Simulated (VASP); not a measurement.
Wanted: the native input for a VASP 6.6.1 run.

```yaml
Task: single point
Functional: r2SCAN
Potentials_or_basis: VASP PAW PBE potentials, release 64 (Li_sv, Nb_sv, O)
Cutoff: 520 eV
k_mesh: 6 × 6 × 6
Occupations: gaussian, width 0.02 eV
Spin: no spin polarisation
Dipole_correction: no
Further_INCAR_settings: ALGO = Normal; EDIFF = 1e-06; NBANDS = 45
```

Crystal: LiNbO3.

```
Li Nb O
1.0
     2.56895    1.48318    4.57848
    -2.56895    1.48318    4.57848
     0.00000   -2.96637    4.57848
Li Nb O
2 2 6
Direct
  0.35689 0.35689 0.35689
  0.64311 0.64311 0.64311
  0.14241 0.14241 0.14241
  0.85759 0.85759 0.85759
  0.56066 0.95392 0.22454
  0.22454 0.56066 0.95392
  0.95392 0.22454 0.56066
  0.43934 0.04608 0.77546
  0.77546 0.43934 0.04608
  0.04608 0.77546 0.43934
```

The input as run:

POSCAR

```
LiNbO3
1.0
    2.5689510240      1.4831845653      4.5784822894
   -2.5689510240      1.4831845653      4.5784822894
    0.0000000000     -2.9663691305      4.5784822894
Li Nb O
2 2 6
Direct
    0.3568869770      0.3568869770      0.3568869770
    0.6431130230      0.6431130230      0.6431130230
    0.1424071032      0.1424071032      0.1424071032
    0.8575928968      0.8575928968      0.8575928968
    0.5606612117      0.9539196519      0.2245379280
    0.2245379280      0.5606612117      0.9539196519
    0.9539196519      0.2245379280      0.5606612117
    0.4393387883      0.0460803481      0.7754620720
    0.7754620720      0.4393387883      0.0460803481
    0.0460803481      0.7754620720      0.4393387883
```

INCAR.step1

```
SYSTEM = LiNbO3
PREC = Accurate ; ENCUT = 520
ISMEAR = 0 ; SIGMA = 0.02
LREAL = .FALSE. ; LASPH = .TRUE.
NELM = 60 ; NBANDS = 45
GGA = PE ; ALGO = Normal
EDIFF = 1E-4 ; LWAVE = .TRUE.
LCHARG = .FALSE.
```

INCAR.step2

```
SYSTEM = LiNbO3
PREC = Accurate ; ENCUT = 520
EDIFF = 1E-6 ; ISMEAR = 0
SIGMA = 0.02 ; LREAL = .FALSE.
LASPH = .TRUE. ; NELM = 60
ALGO = Normal ; ISIF = 2
LWAVE = .FALSE. ; LCHARG = .TRUE.
METAGGA = R2SCAN ; LMIXTAU = .TRUE.
LELF = .TRUE. ; LVHAR = .TRUE.
NBANDS = 45 ; ISTART = 1
```

KPOINTS

```
Automatic mesh
0
G
  6 6 6
  0 0 0
```

Potentials or basis: VASP PAW PBE potentials, release 64 (Li_sv, Nb_sv, O).

Run with:

```bash
$ cat potpaw_PBE.64/Li_sv/POTCAR potpaw_PBE.64/Nb_sv/POTCAR potpaw_PBE.64/O/POTCAR > POTCAR
$ cp INCAR.step1 INCAR
$ mpirun -np 1 vasp_std > vasp.out
$ cp INCAR.step2 INCAR
$ mpirun -np 1 vasp_std > vasp.out
```

It gave:

```yaml
Largest_force: 0.047 eV/Å
Band_gap_on_the_k_mesh: 4.40 eV
```

Caveat: the PAW data sets were made with another functional, which shifts forces and pressure a little.

Wall time 10 min on 1 thread of Intel(R) Xeon(R) 6975P-C (Granite Rapids), with other jobs on the host, peak memory 0.38 GiB.
